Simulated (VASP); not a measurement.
RaS:

```xyz
2
Lattice="3.9407 0.0000 0.0000 0.0000 3.9407 0.0000 0.0000 0.0000 3.9407" Properties=species:S:1:pos:R:3 pbc="T T T"
Ra    0.0000    0.0000    0.0000
S     1.9704    1.9704    1.9704
```

Base run:

- Program: VASP 6.6.1
- Functional: r2SCAN
- Potentials or basis: VASP PAW PBE potentials, release 64 (Ra_sv, S)
- Cutoff: 550 eV
- k mesh: 6 × 6 × 6
- Occupations: gaussian, width 0.05 eV
- Spin: no spin polarisation

Its results: band gap on the k mesh 2.33 eV; pressure 0.0 GPa.

The run is repeated on the same cell with these changes: dispersion from none to D4. What comes out?

Band gap on the k mesh 2.33 eV; pressure -0.6 GPa.

Dispersion adds attraction, which lowers the pressure at fixed volume and, as a term added to the energy, leaves the levels alone.

Caveats: the PAW data sets were made with another functional, which shifts forces and pressure a little; spin-orbit coupling is left out, which moves the levels of the heavy elements.

A k mesh can miss the band edges.

Wall-clock times with 2 atoms in the input: r2SCAN single point, 46 s; r2SCAN+D4 single point, 52 s. They ran on one MPI rank of Intel Xeon Platinum 8488C (Sapphire Rapids). Launch command: `mpirun -np 1 vasp_std > vasp.out`. The times give a sense of scale, and aren't a controlled comparison. The hosts were shared with other jobs.
